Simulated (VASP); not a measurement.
Set up this calculation in VASP 6.6.1, as the native input.

- Task: relaxation of cell and atoms
- Functional: PBE
- Potentials or basis: VASP PAW PBE potentials, release 64 (Sc_sv, I, Cl)
- Cutoff: 600 eV
- k mesh: 6 × 6 × 2
- Occupations: gaussian, width 0.1 eV
- Spin: no spin polarisation
- Dipole correction: no
- Further INCAR settings: ALGO = Normal; EDIFF = 1e-07; IBRION = 2; EDIFFG = -0.04; NSW = 90; ISIF = 3

The structure of ScICl2 lies in POSCAR:

```
ScICl2
1.0
    3.7041387500      0.0000000000      0.0000000000
   -1.8520693800      3.2078782600      0.0000000000
    0.0000000000      0.0000000000      9.7023947400
Sc I Cl
1 1 2
Direct
    0.3333333300      0.6666666700      0.0000000000
    0.6666666700      0.3333333300      0.5000000000
    0.3333333300      0.6666666700      0.6789465000
    0.3333333300      0.6666666700      0.3210535000
```

The cell was built from a structure type or drawn by symmetry, and may not be a known phase.

These files were run (other wordings do the same):

INCAR

```
SYSTEM = ScICl2
ALGO     = Normal         ! electronic algorithm
EDIFF    = 1E-7           ! SCF threshold, eV
EDIFFG   = -0.04          ! ionic threshold
ENCUT    = 600            ! plane-wave cutoff, eV
GGA      = PE             ! functional
IBRION   = 2              ! ionic algorithm
ISIF     = 3              ! what is computed and relaxed
ISMEAR   = 0              ! smearing method
LASPH    = .TRUE.         ! aspherical terms in the spheres
LCHARG   = .FALSE.        ! write CHGCAR
LREAL    = .FALSE.        ! projectors in reciprocal space
LWAVE    = .FALSE.        ! write WAVECAR
NELM     = 100            ! most SCF steps
NSW      = 90             ! ionic steps
PREC     = Accurate       ! precision mode
SIGMA    = 0.1            ! smearing width, eV
```

KPOINTS

```
k-points
0
G
  6 6 2
  0 0 0
```

Potentials or basis: VASP PAW PBE potentials, release 64 (Sc_sv, I, Cl).

Command:

```console
$ cat potpaw_PBE.64/Sc_sv/POTCAR potpaw_PBE.64/I/POTCAR potpaw_PBE.64/Cl/POTCAR > POTCAR
$ mpirun -np 1 vasp_std > vasp.out
```

It gave:

The relaxed volume is 38.40 Å³/atom and the relaxed cell is a = 3.682 Å, b = 3.682 Å, c = 13.081 Å, α = 90.00°, β = 90.00°, γ = 120.00°. The space group after relaxing (to 0.1 Å) is P-6m2 (No. 187) and the pressure after relaxing is -0.1 GPa. The largest force after relaxing is 0.005 eV/Å and the band gap on the k mesh is zero (bands 16 and 17 overlap by 1.12 eV).

Caveat: the volume moved by over 15 % at a fixed basis, so the end points are rough; spin-orbit coupling is left out, which moves the levels of the heavy elements; this functional lacks dispersion, which binds the layers, so the pressure and a relaxed spacing across them are unreliable.

It took 37 min on 1 thread of AMD EPYC 7R43 64-Core Processor (Zen 3) (shared host), peak memory 0.25 GiB.
